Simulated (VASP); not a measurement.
## CsZnSbO3: single point with PBE

The system is CsZnSbO3.

```
Cs Zn Sb O
1.0
     4.07085    0.00000    0.00000
     0.00000    4.07085    0.00000
     0.00000    0.00000    8.84275
Cs Zn Sb O
1 1 1 3
Cartesian
  2.0354 2.0354 4.4214
  0.0000 0.0000 4.4214
  2.0354 2.0354 0.0000
  2.0354 2.0354 6.9894
  2.0354 2.0354 1.8533
  0.0000 0.0000 0.0000
```

The cell was generated, and may not be a known phase.

| Property | Result |
| --- | --- |
| Program | VASP 6.6.1 |
| Task | single point |
| Functional | PBE |
| Potentials or basis | VASP PAW PBE potentials, release 64 (Cs_sv, Zn, Sb, O) |
| Cutoff | 600 eV |
| k mesh | 3 × 3 × 2 |
| Occupations | gaussian, width 0.15 eV |
| Spin | no spin polarisation |
| Dipole correction | no |
| Further INCAR settings | ALGO = Normal; EDIFF = 1e-06; NBANDS = 31 |

```
Pressure               : 0.8 GPa
Largest force          : 0.232 eV/Å
Band gap on the k mesh : zero (bands 22 and 23 overlap by 0.27 eV)
```

Forces in eV/Å, atoms in the order of the input:
```
Cs   0.000  0.000  0.000
Zn   0.000  0.000  0.000
Sb   0.000  0.000  0.000
O    0.000  0.000 -0.232
O    0.000  0.000  0.232
O    0.000  0.000  0.000
```

Stress tensor (GPa, compression positive):
```
0.24 0.00 0.00
0.00 0.24 0.00
0.00 0.00 2.03
```

Levels at points of the mesh, in eV from the Fermi level:
```csv
k point,band 20,band 21,band 22,band 23,band 24,band 25
"(0.00, 0.00, 0.00)",-0.95,-0.95,-0.52,-0.42,2.35,2.77
"(0.00, 0.00, 0.50)",-0.98,-0.98,-0.40,0.28,2.35,2.68
```

Wall time 46 s on 1 thread of Intel Xeon 8481C (shared host), peak memory 0.31 GiB.

Caveat: the k points lie up to 0.51 Å⁻¹ apart; semilocal functionals underestimate gaps, and a narrow one can read as zero; spin-orbit coupling is left out, which moves the levels of the heavy elements.
